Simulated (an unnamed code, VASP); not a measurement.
## One calculation of Pt, two programs

INCAR

```
  PREC = Accurate
  ENCUT = 570
  EDIFF = 1E-6
  ISMEAR = 0
  SIGMA = 0.15
  LREAL = F
  LASPH = T
  NELM = 120
  ALGO = Normal
  ISIF = 2
  LWAVE = F
  LCHARG = F
  GGA = CA
  NBANDS = 25
  GGA_COMPAT = F
```

KPOINTS

```
regular mesh
0
Gamma
  18 18 10
```

Contents of POSCAR:

```
Pt
1.0
    2.7534209121      0.0000000000      0.0000000000
   -1.3767104560      2.3845324572      0.0000000000
    0.0000000000      0.0000000000      4.7555100341
Pt
2
Direct
    0.6666666667      0.3333333333      0.7500000000
    0.3333333333      0.6666666667      0.2500000000
```

Input for the unnamed code:

```yaml
crystal:
  lattice:
    - [2.7534209121, 0.0, 0.0]
    - [-1.376710456, 2.3845324572, 0.0]
    - [0.0, 0.0, 4.7555100341]
  atoms:
    - { symbol: Pt, position: [0.6666666667, 0.3333333333, 0.75] }
    - { symbol: Pt, position: [0.3333333333, 0.6666666667, 0.25] }
basis:
  ecutwfc: 420
kpoints:
  mp_grid: { grid: [18, 18, 10] }
hamiltonian:
  xc: lda
scf:
  occupations: { method: gaussian, width: 0.15 }
output:
  forces: true
  stress: true
  eigenvalues: true
```

Change from the starting cell: mode 1 frozen in at +0.000 Å, equal normal strain along x, y and z +0.0167.

Alike in both runs: task single point; functional LDA; k mesh 18 × 18 × 10; occupations gaussian, width 0.15 eV; no spin polarisation.

|  | VASP | unnamed code |
| --- | --- | --- |
| version | VASP 6.6.1 | unnamed code |
| potentials or method | VASP PAW LDA potentials, release 64 (Pt_sv_GW) | scalar-relativistic, plane waves, PAW |
| plane-wave cutoff (eV) | 570 | 420 |
| valence electrons in the cell | 36 | 36 |

|  | VASP | unnamed code | unnamed code less VASP |
| --- | --- | --- | --- |
| gap on the k mesh at the Fermi level (eV) | none | none | - |
| pressure (GPa) | -13.4 | -13.0 | +0.39 |
| traceless stress, the component that is largest in VASP (GPa) | 0.53 | 0.80 | +0.263 |

LDA's correlation is that of Perdew and Zunger in VASP and of Perdew and Wang (1992) in the unnamed code. A gap of «none» marks a metal or a gap that the smearing closes.

Neither program's run includes spin-orbit coupling.

How long it took:

- unnamed code: 4.8 s of wall time on 1 thread of an AMD EPYC 7R43 (Zen 3), started by `dft run input.yaml --threads 1 --pin off --max-ram 2048MiB --backend cpu --events-out ev --progress --plain --runs-dir out`.

Each run was timed once on a shared host, so it is rough. A run may also have computed things that aren't shown. The unnamed code was a development build. These times show the scale of the cost.
